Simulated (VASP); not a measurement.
# Al11Ga5As16 (P1) in VASP: further runs

Al11Ga5As16 is run at these levels: PBEsol; tasks: single point.

All numbers are computed with VASP 6.6.1; they aren't measurements. Logs are shortened: lines on timing, memory, paths and dates and some standing lists are left out, and cuts for length are marked.

### Step 1. The cell of the first run

The typed cell holds 96 atoms: a = 11.998 Å, b = 13.854 Å, c = 13.153 Å, α = 90.00°, β = 90.00°, γ = 90.00°.

### Step 2. Single point, PBEsol

INCAR

```
SYSTEM = Al11Ga5As16
PREC = Accurate
ENCUT = 500
EDIFF = 1E-6
ISMEAR = -1
SIGMA = 0.05
LREAL = Auto
LASPH = .True.
NELM = 120
ALGO = Normal
ISIF = 2
LWAVE = .False.
LCHARG = .True.
GGA = PS
LELF = .True.
LVHAR = .True.
ISYM = -1
NBANDS = 321
GGA_COMPAT = .False.
KPAR = 1
```

KPOINTS

```
explicit points
1
Reciprocal
  0.25000000   0.25000000   0.25000000 1
```

POSCAR

```
Al11Ga5As16
1.0
   11.9981770000      0.0000000000      0.0000000000
    0.0000010000     13.8543020000      0.0000000000
    0.0000000000      0.0000000000     13.1525570000
Al Ga As
33 15 48
Direct
    0.0020400000      0.1668840000      0.0012710000
    0.0011160000      0.1662280000      0.5018350000
    0.3332890000      0.1655450000      0.9985640000
    0.3352830000      0.1677270000      0.5025700000
    0.1689130000      0.4176140000      0.5022200000
    0.0017290000      0.6673930000      0.9995940000
    0.9995470000      0.6633210000      0.4989060000
    0.6684280000      0.1673770000      0.9984920000
    0.6664210000      0.1660290000      0.5013660000
    0.5000150000      0.4166190000      0.9989020000
    0.5014880000      0.4186070000      0.4979290000
    0.3347940000      0.6658110000      0.0019110000
    0.8370050000      0.4160420000      0.0009710000
    0.8333070000      0.4154780000      0.4978970000
    0.6660330000      0.6663070000      0.9989110000
    0.6657790000      0.6667230000      0.4995190000
    0.4994260000      0.9180330000      0.0013890000
    0.8310050000      0.9173050000      0.9980950000
    0.8314540000      0.9143170000      0.4996550000
    0.1674680000      0.0847050000      0.2494450000
    0.1680780000      0.0867460000      0.7495940000
    0.0004650000      0.3344270000      0.2519920000
    0.1655160000      0.5830560000      0.2500620000
    0.1667880000      0.5833540000      0.7496450000
    0.9993810000      0.8338170000      0.2486180000
    0.0044100000      0.8356660000      0.7487760000
    0.8323200000      0.0835350000      0.2483420000
    0.8345280000      0.0817520000      0.7492940000
    0.6677920000      0.3314600000      0.2498950000
    0.6673890000      0.3340000000      0.7551540000
    0.5005010000      0.5834480000      0.2502330000
    0.8365380000      0.5853670000      0.7473340000
    0.6697280000      0.8340490000      0.2491370000
    0.1667400000      0.4173040000      0.0008740000
    0.3357300000      0.6659460000      0.5011150000
    0.1648350000      0.9169010000      0.0019090000
    0.1664290000      0.9153750000      0.4993070000
    0.4994550000      0.9159250000      0.4989960000
    0.0028490000      0.3315860000      0.7533940000
    0.4975010000      0.0810530000      0.2512080000
    0.4994640000      0.0856040000      0.7526510000
    0.3326950000      0.3341070000      0.2506130000
    0.3343350000      0.3342350000      0.7497420000
    0.4987320000      0.5825530000      0.7477170000
    0.3331950000      0.8338190000      0.2490850000
    0.3326910000      0.8333290000      0.7561360000
    0.8344960000      0.5834320000      0.2504970000
    0.6666670000      0.8314340000      0.7513140000
    0.9983330000      0.1657430000      0.1885920000
    0.9997520000      0.1670340000      0.6834540000
    0.3299260000      0.1645410000      0.1859250000
    0.3310870000      0.1675200000      0.6875500000
    0.1662240000      0.4170720000      0.1861590000
    0.1674150000      0.4194980000      0.6881960000
    0.9982570000      0.6670570000      0.1872450000
    0.9991580000      0.6676350000      0.6866710000
    0.6676920000      0.1668140000      0.1921090000
    0.6662870000      0.1684320000      0.6877620000
    0.4982970000      0.4153090000      0.1874580000
    0.4993770000      0.4157970000      0.6869310000
    0.3328280000      0.6666790000      0.1858690000
    0.3367260000      0.6669570000      0.6885030000
    0.1682200000      0.9164440000      0.1879250000
    0.1662640000      0.9140380000      0.6852250000
    0.8351110000      0.4151960000      0.1883060000
    0.8333760000      0.4129340000      0.6860870000
    0.6682840000      0.6663890000      0.1899190000
    0.6650420000      0.6682510000      0.6878770000
    0.5002170000      0.9187540000      0.1872420000
    0.4984560000      0.9206950000      0.6864540000
    0.8322700000      0.9176580000      0.1850020000
    0.8324880000      0.9178710000      0.6870180000
    0.1668860000      0.0839000000      0.4380120000
    0.1646660000      0.0823090000      0.9380110000
    0.9973170000      0.3353310000      0.4371020000
    0.0021260000      0.3318720000      0.9366310000
    0.5008570000      0.0841950000      0.4354130000
    0.5002390000      0.0835260000      0.9387870000
    0.3359220000      0.3317370000      0.4358820000
    0.3362380000      0.3342330000      0.9378360000
    0.1677720000      0.5843290000      0.4352510000
    0.1672860000      0.5851180000      0.9400240000
    0.0016320000      0.8349110000      0.4348420000
    0.9978380000      0.8337540000      0.9372790000
    0.8322420000      0.0867500000      0.4390990000
    0.8329100000      0.0812250000      0.9356210000
    0.6675540000      0.3317140000      0.4375010000
    0.6673110000      0.3323900000      0.9385970000
    0.5018280000      0.5832560000      0.4396030000
    0.4974210000      0.5828280000      0.9345110000
    0.3339910000      0.8319110000      0.4372900000
    0.3346290000      0.8326130000      0.9368360000
    0.8327410000      0.5835440000      0.4386620000
    0.8322340000      0.5838900000      0.9380530000
    0.6673020000      0.8361550000      0.4383530000
    0.6654580000      0.8320460000      0.9388860000
```

Potentials or basis: VASP PAW PBE potentials, release 64 (Al, Ga_d, As).

Command:

```bash
> cat potpaw_PBE.64/Al/POTCAR potpaw_PBE.64/Ga_d/POTCAR potpaw_PBE.64/As/POTCAR > POTCAR
> mpirun -np 4 vasp_std > vasp.out
```

OUTCAR:

```text
SYSTEM = Al11Ga5As16
   PREC = Accurate
   ENCUT = 500
   EDIFF = 1E-6
   ISMEAR = -1
   LREAL = Auto
   LASPH = .True.
   NELM = 120
   ISIF = 2
   GGA = PS
   ISYM = -1

 ion  position               nearest neighbor table
   1  0.002  0.167  0.001-  74 2.42  76 2.44  49 2.46  86 2.50
   2  0.001  0.166  0.502-  50 2.39  73 2.44  85 2.45  75 2.49
   3  0.333  0.166  0.999-  78 2.43  74 2.46  51 2.46  80 2.47
   4  0.335  0.168  0.503-  52 2.43  79 2.44  77 2.46  73 2.48
   5  0.169  0.418  0.502-  54 2.45  81 2.47  79 2.49  75 2.50
   6  0.002  0.667  1.000-  82 2.42  84 2.45  55 2.47  94 2.48
[... 88 lines left out ...]
  95  0.667  0.836  0.438-  19 2.39  38 2.43  16 2.48  33 2.49
  96  0.665  0.832  0.939-  15 2.43  18 2.44  17 2.46  48 2.47

IMPORTANT INFORMATION: All symmetrisations will be switched off!
NOSYMM: (Re-)initialisation of all symmetry stuff for point group C_1.

----------------------------------------------------------------------------------------

                                     Primitive cell

  volume of cell :    2186.3018

  direct lattice vectors                    reciprocal lattice vectors
    11.998177000  0.000000000  0.000000000     0.083345995 -0.000000006  0.000000000
     0.000001000 13.854302000  0.000000000     0.000000000  0.072179746  0.000000000
     0.000000000  0.000000000 13.152557000     0.000000000  0.000000000  0.076030843

  length of vectors
    11.998177000 13.854302000 13.152557000     0.083345995  0.072179746  0.076030843

  position of ions in fractional coordinates (direct lattice)
     0.002040000  0.166884000  0.001271000
     0.001116000  0.166228000  0.501835000
     0.333289000  0.165545000  0.998564000
     0.335283000  0.167727000  0.502570000
     0.168913000  0.417614000  0.502220000
     0.001729000  0.667393000  0.999594000
[... 88 lines left out ...]
     0.667302000  0.836155000  0.438353000
     0.665458000  0.832046000  0.938886000

  ion indices of the primitive-cell ions
   primitive index   ion index
                 1           1
                 2           2
                 3           3
                 4           4
                 5           5
                 6           6
[... 88 lines left out ...]
                95          95
                96          96

----------------------------------------------------------------------------------------

 KPOINTS: explicit points

Read explicit list of k-points.

 Found      1 k-points:

 Following reciprocal coordinates:
            Coordinates               Weight
  0.250000  0.250000  0.250000      1.000000
   k-points           NKPTS =      1   k-points in BZ     NKDIM =      1   number of bands    NBANDS=    324
   number of dos      NEDOS =    301   number of ions     NIONS =     96
   total plane-waves  NPLWV = 933120
   dimension x,y,z NGX =    90 NGY =  108 NGZ =   96
   dimension x,y,z NGXF=   180 NGYF=  216 NGZF=  192
   ions per type =              33  15  48
   NGX,Y,Z   is equivalent  to a cutoff of  12.47, 12.96, 12.13 a.u.
   NGXF,Y,Z  is equivalent  to a cutoff of  24.94, 25.92, 24.27 a.u.
 SYSTEM =  Al11Ga5As16
   PREC   = accura    normal or accurate (medium, high low for compatibility)
   ISTART =      0    job   : 0-new  1-cont  2-samecut
   ICHARG =      2    charge: 1-file 2-atom 10-const
   ISPIN  =      1    spin polarized calculation?
   LNONCOLLINEAR =      F non collinear calculations
   LSORBIT =      F    spin-orbit coupling
   LASPH  =      T    aspherical Exc in radial PAW
   ENCUT  =  500.0 eV  36.75 Ry    6.06 a.u.  21.88 25.26 23.98*2*pi/ulx,y,z
   NELM   =    120;   NELMIN=  2; NELMDL= -5     # of ELM steps
   EDIFF  = 0.1E-05   stopping-criterion for ELM
   LREAL  =      T    real-space projection
   EDIFFG = 0.1E-04   stopping-criterion for IOM
   NSW    =      0    number of steps for IOM
   IBRION =     -1    ionic relax: 0-MD 1-quasi-New 2-CG
   NFREE  =      0    steps in history (QN), initial steepest desc. (CG)
   ISIF   =      2    stress and relaxation
   ISYM   =     -1    0-nonsym 1-usesym 2-fastsym
   POTIM  = 0.5000    time-step for ionic-motion
   TEBEG  =    0.0;   TEEND  =   0.0 temperature during run
   PSTRESS=    0.0 pullay stress
   NELECT =     534.0000    total number of electrons
   NUPDOWN=      -1.0000    fix difference up-down
   EMIN   =  10.00;   EMAX   =-10.00  energy-range for DOS
   EFERMI =   0.00;   METHOD = LEGACY
   ISMEAR =    -1;   SIGMA  =   0.05  broadening in eV -4-tet -1-fermi 0-gaus
   EFERMI_NEDOS =   21; number of points for ismear=-14 and -15
   IALGO  =     38    algorithm
   IMIX   =      4    mixing-type and parameters
     AMIX     =   0.40;   BMIX     =  1.00
     AMIX_MAG =   1.60;   BMIX_MAG =  1.00
  volume/ion in A,a.u.               =      22.77       153.69
  Fermi-wavevector in a.u.,A,eV,Ry     =   1.023337  1.933826 14.248266  1.047218
  Thomas-Fermi vector in A             =   2.157065
   LORBIT       =      0    0 simple, 1 ext, 2 COOP (PROOUT), +10 PAW based schemes
   GGA     = PS    functional components
   LHFCALC =     F    Hartree Fock is set to
   AEXX    =    0.0000 exact exchange contribution
   IVDW    =     0    specifies the selected vdW correction
   LEPSILON=     F    determine dielectric tensor
   LRPA    =     F    only Hartree local field effects (RPA)
 non-spin polarized calculation
  energy-cutoff  :      500.00
  volume of cell :     2186.30
 maximum number of plane-waves:     55502
 NGX is ok and might be reduce to    90

 number of electron     534.0000029 magnetization

 Free energy of the ion-electron system (eV)
  ---------------------------------------------------
  ext. energy  EPLUGINS =         0.00000000
  ---------------------------------------------------
  free energy    TOTEN  =      -467.19999455 eV

  energy without entropy =     -467.19999420  energy(sigma->0) =     -467.19999437

 E-fermi :   4.5234     XC(G=0):  -9.3479

 val. band max:        3.7160591207   @ k =   0.2500   0.2500   0.2500
 cond. band min:       5.3519482026   @ k =   0.2500   0.2500   0.2500
 fundamental gap:      1.6358890819
 Fermi energy:         4.5234075184

 k-point     1 :       0.2500    0.2500    0.2500
  band No.  band energies     occupation
      1     -10.8276      2.00000
      2     -10.8235      2.00000
      3     -10.8141      2.00000
      4     -10.8071      2.00000
      5     -10.8044      2.00000
      6     -10.7978      2.00000
[... 271 lines left out ...]
    278       5.9931      0.00000
    279       6.0446      0.00000
 [bands above 279 left out]

------------------------ aborting loop because EDIFF is reached ----------------------------------------

  FORCE on cell =-STRESS in cart. coord.  units (eV):
  Direction    XX          YY          ZZ          XY          YZ          ZX
  --------------------------------------------------------------------------------------
  -------------------------------------------------------------------------------------
  Total        3.8015276      3.6555143      6.7177346      2.8881639      0.3584004     -1.4040408
  in kB        2.7858558      2.6788535      4.9229261      2.1165197      0.2626449     -1.0289167
  external PRESSURE =       3.4625451 kB  Pullay stress =       0.0000000 kB

 VOLUME and BASIS-vectors are now :
 -----------------------------------------------------------------------------
  energy-cutoff  :      500.00
  volume of cell :     2186.30
      direct lattice vectors                 reciprocal lattice vectors
    11.998177000  0.000000000  0.000000000     0.083345995 -0.000000006  0.000000000
     0.000001000 13.854302000  0.000000000     0.000000000  0.072179746  0.000000000
     0.000000000  0.000000000 13.152557000     0.000000000  0.000000000  0.076030843

 POSITION                                       TOTAL-FORCE (eV/Angst)
 -----------------------------------------------------------------------------------
      0.02448      2.31206      0.01672        -0.346472     -0.188660      0.039399
      0.01339      2.30297      6.60041        -0.109269      0.231956     -0.608785
      3.99886      2.29351     13.13367        -0.123193      0.147303      0.057223
      4.02278      2.32374      6.61008        -0.080641     -0.270556     -0.350556
      2.02665      5.78575      6.60548        -0.114347     -0.117584     -0.393656
      0.02075      9.24626     13.14722        -0.342289     -0.028140      0.083277
[... 88 lines left out ...]
      8.00641     11.58434      5.76546        -0.291988     -0.532707     -0.341042
      7.98428     11.52742     12.34875        -0.116096      0.158224     -0.141263
 -----------------------------------------------------------------------------------
    total drift:                                0.024202     -0.019973      0.020356

  FREE ENERGIE OF THE ION-ELECTRON SYSTEM (eV)
  ---------------------------------------------------
  free  energy   TOTEN  =      -467.1999945456 eV

  energy  without entropy=     -467.1999941974  energy(sigma->0) =     -467.19999437
```

It took 11 min on 4 MPI ranks of AMD EPYC 7R43 (Zen 3), shared host; peak memory 0.7 GiB.

Results:

```yaml
Free_energy: -467.2000 eV
Pressure: 0.3 GPa
Largest_force: 0.946 eV/Å
Band_gap_on_the_k_mesh: 1.64 eV
```

Forces on the atoms (eV/Å):
```
Al  -0.346 -0.189  0.039
Al  -0.109  0.232 -0.609
Al  -0.123  0.147  0.057
Al  -0.081 -0.271 -0.351
Al  -0.114 -0.118 -0.394
Al  -0.342 -0.028  0.083
Al   0.193  0.559  0.007
Al  -0.043 -0.230  0.519
Al  -0.072  0.086  0.005
Al   0.190  0.157  0.212
Al   0.053 -0.423  0.208
Al  -0.037  0.125 -0.263
Al  -0.205  0.129 -0.082
Al  -0.205  0.146  0.279
Al  -0.149 -0.181  0.279
Al   0.197  0.373  0.173
Al   0.054 -0.123 -0.171
Al   0.087 -0.186  0.092
Al   0.501  0.641  0.065
Al  -0.352 -0.284  0.259
Al  -0.481 -0.631  0.029
Al   0.078 -0.242 -0.118
Al   0.001  0.134 -0.197
Al   0.050  0.370  0.266
Al   0.000  0.057 -0.033
Al  -0.725 -0.206  0.168
Al   0.062 -0.121  0.531
Al  -0.216  0.335 -0.082
Al  -0.178  0.340  0.156
Al  -0.127 -0.014 -0.508
Al  -0.098 -0.073  0.082
Al  -0.525 -0.536  0.269
Al  -0.349  0.012  0.206
Ga   0.206 -0.022 -0.200
Ga  -0.148  0.083  0.052
Ga   0.167 -0.229 -0.164
Ga   0.202  0.148 -0.065
Ga  -0.059  0.308  0.104
Ga  -0.175  0.172 -0.539
Ga   0.031  0.504 -0.151
Ga   0.041  0.009 -0.177
Ga  -0.117 -0.312 -0.192
Ga  -0.194  0.051  0.151
Ga   0.200 -0.111  0.136
Ga   0.148 -0.099  0.131
Ga   0.182  0.127 -0.863
Ga  -0.070 -0.174  0.110
Ga  -0.264  0.541 -0.050
As   0.206  0.260 -0.106
As   0.119 -0.023  0.738
As   0.555  0.452  0.011
As   0.493  0.182  0.137
As   0.046 -0.081  0.194
As  -0.013 -0.469  0.080
As   0.214 -0.007 -0.057
As   0.436  0.176 -0.121
As  -0.421 -0.253 -0.808
As   0.030 -0.121  0.199
As   0.303  0.121 -0.071
As   0.292  0.030 -0.119
As   0.107  0.015  0.384
As  -0.460  0.165 -0.099
As  -0.187  0.114 -0.001
As   0.572  0.648  0.191
As  -0.142  0.222 -0.097
As   0.225  0.447  0.184
As  -0.124 -0.002 -0.378
As   0.207 -0.365 -0.158
As   0.092 -0.483  0.080
As   0.076 -0.458  0.263
As   0.252  0.016  0.005
As   0.171 -0.464  0.009
As   0.194 -0.068 -0.040
As   0.256  0.043 -0.226
As   0.677 -0.259  0.208
As   0.006  0.099  0.277
As  -0.182 -0.202  0.379
As   0.070  0.052 -0.056
As  -0.225  0.315  0.256
As  -0.480 -0.208 -0.125
As   0.126 -0.162  0.311
As   0.030 -0.235 -0.392
As  -0.320 -0.439  0.212
As   0.200  0.039 -0.099
As   0.218 -0.593 -0.249
As   0.225  0.436  0.098
As  -0.184  0.162 -0.105
As   0.144  0.282  0.260
As  -0.219  0.130 -0.440
As   0.307 -0.009  0.156
As  -0.080  0.051 -0.112
As  -0.293  0.112  0.695
As  -0.126 -0.154 -0.208
As   0.275 -0.122 -0.243
As  -0.292 -0.533 -0.341
As  -0.116  0.158 -0.141
```

Caveat: the PAW data sets were made with another functional, which shifts forces and pressure a little; a shifted mesh leaves out Γ, where band edges can lie. A k mesh can miss the band edges.

[end of part 1 of 2]
